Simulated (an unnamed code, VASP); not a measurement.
# LuTlAu4: VASP beside the unnamed code

INCAR

```
  ALGO = Normal
  EDIFF = 1E-6
  ENCUT = 540
  GGA = PE
  GGA_COMPAT = F
  ISIF = 2
  ISMEAR = 0
  LASPH = T
  LCHARG = F
  LREAL = F
  LWAVE = F
  NBANDS = 66
  NELM = 120
  PREC = Accurate
  SIGMA = 0.1
```

Contents of KPOINTS:

```
k-points
0
Gamma
  4 4 2
```

The input POSCAR:

```
LuTlAu4
1.0
    3.9588035000      0.0000000000      0.0000000000
    0.0000000000      3.9588035000      0.0000000000
    0.0000000000      0.0000000000      8.4200198800
Lu Tl Au
1 1 4
Direct
    0.5000000000      0.5000000000      0.5000000000
    0.0000000000      0.0000000000      0.0000000000
    0.0000000000      0.0000000000      0.7073945100
    0.0000000000      0.0000000000      0.2926054900
    0.0000000000      0.0000000000      0.5000000000
    0.5000000000      0.5000000000      0.0000000000
```

Input for the unnamed code:

```yaml
crystal:
  lattice:
    - [3.9588035, 0.0, 0.0]
    - [0.0, 3.9588035, 0.0]
    - [0.0, 0.0, 8.42001988]
  atoms:
    - { symbol: Lu, position: [0.5, 0.5, 0.5] }
    - { symbol: Tl, position: [0.0, 0.0, 0.0] }
    - { symbol: Au, position: [0.0, 0.0, 0.70739451] }
    - { symbol: Au, position: [0.0, 0.0, 0.29260549] }
    - { symbol: Au, position: [0.0, 0.0, 0.5] }
    - { symbol: Au, position: [0.5, 0.5, 0.0] }
basis:
  ecutwfc: 420
kpoints:
  mp_grid: { grid: [4, 4, 2] }
hamiltonian:
  xc: pbe
scf:
  occupations: { method: gaussian, width: 0.1 }
  lower_state_search: "off"
output:
  forces: true
  stress: true
  eigenvalues: true
```

Alike in both runs: task single point; functional PBE; k mesh 4 × 4 × 2; occupations gaussian, width 0.1 eV; no spin polarisation.

```csv
,VASP,unnamed code
version,VASP 6.6.1,unnamed code
potentials or method,"VASP PAW PBE potentials, release 64 (Lu, Tl_d, Au_sv_GW)","scalar-relativistic, plane waves, PAW"
plane-wave cutoff (eV),540,420
valence electrons in the cell,114,114
```

The unnamed code gave:

```
gap on the k mesh at the Fermi level (eV) : none
rms of the force components (eV/Å)        : 21.577
```

Q: Which values does VASP return?

A: gap on the k mesh at the Fermi level (eV): none; rms of the force components (eV/Å): 23.106.

Atom by atom the forces differ by 1.528 eV/Å (rms over components). A gap of «none» marks a metal or a gap that the smearing closes.

The k mesh is coarse, so the values compare programs but aren't converged. Spin-orbit coupling is off throughout.

Cost of the runs:

|  | VASP | unnamed code |
| --- | --- | --- |
| wall time | not given | 21 s |
| run on | 1 core | 1 thread |
| processor | AMD EPYC 9R45 (Zen 5) | Arm Neoverse N1 |
| launch command | `mpirun -np 1 vasp_std > vasp.out` | `dft run input.yaml --threads 1 --pin off --max-ram 2560MiB --backend cpu --events-out ev --progress --plain --runs-dir out` |

Each run was timed once on a shared host, so it is rough. A time includes anything else that the run computed. The unnamed code was a development build.
